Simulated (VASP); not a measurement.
Input of a VASP 6.6.1 run:

INCAR

```
SYSTEM = Ga2SnSe
ALGO = Normal ; EDIFF = 1E-6
ENCUT = 500 ; GGA = PE
GGA_COMPAT = .FALSE. ; ISIF = 2
ISMEAR = 0 ; LASPH = .TRUE.
LCHARG = .TRUE. ; LELF = .TRUE.
LREAL = .FALSE. ; LVHAR = .TRUE.
LWAVE = .FALSE. ; NBANDS = 31
NELM = 120 ; PREC = Accurate
SIGMA = 0.15
```

The input KPOINTS:

```
k-points
0
G
  4 4 3
  0 0 0
```

POSCAR

```
Ga2SnSe
1.0
    4.4090794651      0.0000000000      0.0000000000
    0.0000000000      4.4090794651      0.0000000000
    0.0000000000      0.0000000000      5.7947797066
Ga Sn Se
2 1 1
Direct
    0.5000000000      0.0000000000      0.7534132530
    0.0000000000      0.5000000000      0.2465867470
    0.0000000000      0.0000000000      0.0000000000
    0.5000000000      0.5000000000      0.5000000000
```

Potentials or basis: VASP PAW PBE potentials, release 64 (Ga_d, Sn_d, Se).

The run is started by

```sh
$ cat potpaw_PBE.64/Ga_d/POTCAR potpaw_PBE.64/Sn_d/POTCAR potpaw_PBE.64/Se/POTCAR > POTCAR
$ mpirun -np 1 vasp_std > vasp.out
```

**Question.** What does it give for the band gap on the k mesh?

**Answer.** Zero (bands 23 and 24 overlap by 0.01 eV).

**Question.** Predict the largest force.

**Answer.** 0.058 eV/Å.

**Question.** Predict the pressure.

**Answer.** 0.4 GPa.

Stress tensor (GPa, compression positive):
```
0.60 0.00 0.00
0.00 0.60 0.00
0.00 0.00 0.07
```

Caveat: the k points lie up to 0.36 Å⁻¹ apart; spin-orbit coupling is left out, which moves the levels of the heavy elements.

The PBE single point behind this (4 atoms in its input) needed 20 s of wall time on one MPI rank of Intel Xeon 8481C. The host was shared with other jobs.
